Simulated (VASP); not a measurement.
Wanted: the native input for a VASP 6.6.1 run.

* Task: single point
* Functional: PBE
* Potentials or basis: VASP PAW PBE potentials, release 64 (As)
* Cutoff: 520 eV
* k mesh: 10 × 10 × 15
* Occupations: fermi-dirac, width 0.1 eV
* Spin: no spin polarisation
* Dipole correction: no
* Further INCAR settings: ALGO = Normal; EDIFF = 1e-06; NBANDS = 14

The structure of As lies in POSCAR:

```
As
1.0
    4.9148777733      0.0000000000      0.0000000000
   -2.4574388866      4.2564090081      0.0000000000
    0.0000000000      0.0000000000      2.8649413931
As
3
Direct
    1.0000000000      1.0000000000      0.0000000000
    0.3333333333      0.6666666667      0.5000000000
    0.6666666667      0.3333333333      0.5000000000
```

This isn't the form of As at room conditions, which is rhombohedral.

The input as run:

INCAR

```
SYSTEM = As
PREC = Accurate
ENCUT = 520
EDIFF = 1E-6
ISMEAR = -1
SIGMA = 0.1
LREAL = .FALSE.
LASPH = .TRUE.
NELM = 60
ALGO = Normal
ISIF = 2
LWAVE = .FALSE.
LCHARG = .FALSE.
GGA = PE
NBANDS = 14
```

KPOINTS

```
regular mesh
0
G
  10 10 15
  0 0 0
```

Potentials or basis: VASP PAW PBE potentials, release 64 (As).

Launch:

```bash
$ cat potpaw_PBE.64/As/POTCAR > POTCAR
$ mpirun -np 1 vasp_std > vasp.out
```

It gave:

```json
{
 "Pressure": "-2.7 GPa",
 "Band gap on the k mesh": "zero (an odd number of electrons rules out a gap without spin polarisation)"
}
```

Caveat: an odd number of electrons without spin polarisation forces a metal; a magnetic or distorted state may lie lower.

Wall time 23 s on 1 thread of Intel(R) Xeon(R) 6975P-C (Granite Rapids), on a shared host, peak memory 0.22 GiB.
